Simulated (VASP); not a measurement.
Wanted: the native input for a VASP 6.6.1 run.

- Task: single point
- Functional: LDA
- Potentials or basis: VASP PAW LDA potentials, release 64 (Na_pv, Ni, O)
- Cutoff: 520 eV
- k mesh: 10 × 10 × 6
- Occupations: gaussian, width 0.02 eV
- Spin: collinear spin, ferromagnetic start
- Starting moments: [0.0, 1.0, 0.0, 0.0] μB
- Dipole correction: no
- Further INCAR settings: ALGO = Fast; EDIFF = 1e-07; NBANDS = 26

The structure of NaNiO2 lies in POSCAR:

```
NaNiO2
1.0
    2.6412435040     -1.3991334713      0.0021773172
    2.6412435040      1.3991334713      0.0021773172
   -1.9311703885      0.0000000000      5.0527666270
Na Ni O
1 1 2
Direct
    0.5000000000      0.5000000000      0.5000000000
    0.0000000000      0.0000000000      0.0000000000
    0.2854437713      0.2854437713      0.8054633498
    0.7145562287      0.7145562287      0.1945366502
```

These files were run (other wordings do the same):

INCAR

```
SYSTEM = NaNiO2
ALGO     = Fast           ! electronic algorithm
EDIFF    = 1E-7           ! SCF threshold, eV
ENCUT    = 520            ! plane-wave cutoff, eV
GGA      = CA             ! functional
ISIF     = 2              ! what is computed and relaxed
ISMEAR   = 0              ! smearing method
ISPIN    = 2              ! spin polarisation
LASPH    = .TRUE.         ! aspherical terms in the spheres
LCHARG   = .TRUE.         ! write CHGCAR
LELF     = .TRUE.         ! ELF
LMAXMIX  = 4              ! l up to which the mixer works
LORBIT   = 11             ! projections on sites
LREAL    = .FALSE.        ! projectors in reciprocal space
LVHAR    = .TRUE.       
LWAVE    = .FALSE.        ! write WAVECAR
MAGMOM   = 0 1 0 0        ! initial moments
NBANDS   = 26             ! bands
NELM     = 150            ! most SCF steps
PREC     = Accurate       ! precision mode
SIGMA    = 0.02           ! smearing width, eV
```

KPOINTS

```
k-points
0
G
  10 10 6
  0 0 0
```

Potentials or basis: VASP PAW LDA potentials, release 64 (Na_pv, Ni, O).

Command:

```sh
$ cat potpaw_LDA.64/Na_pv/POTCAR potpaw_LDA.64/Ni/POTCAR potpaw_LDA.64/O/POTCAR > POTCAR
$ mpirun -np 1 vasp_std > vasp.out
```

Results of the run:

* Pressure: 0.5 GPa
* Largest force: 0.046 eV/Å
* Band gap on the k mesh: zero (filled and empty bands overlap)
* Net moment: 0.99 μB per cell
* Site moments: Na +0.01; Ni +0.66; O +0.13 μB
* Valence electrons inside the program's atomic spheres: Na 6.10; Ni 9.41; O 4.97

Caveat: a cell with one magnetic atom can't hold antiferromagnetic order, which such compounds often take; semilocal functionals often make such compounds metallic where correlation or magnetic order opens a gap, which also shifts bond lengths.

Wall time 2.5 min on 1 thread of Intel(R) Xeon(R) 6975P-C (Granite Rapids) (shared host), peak memory 0.33 GiB.
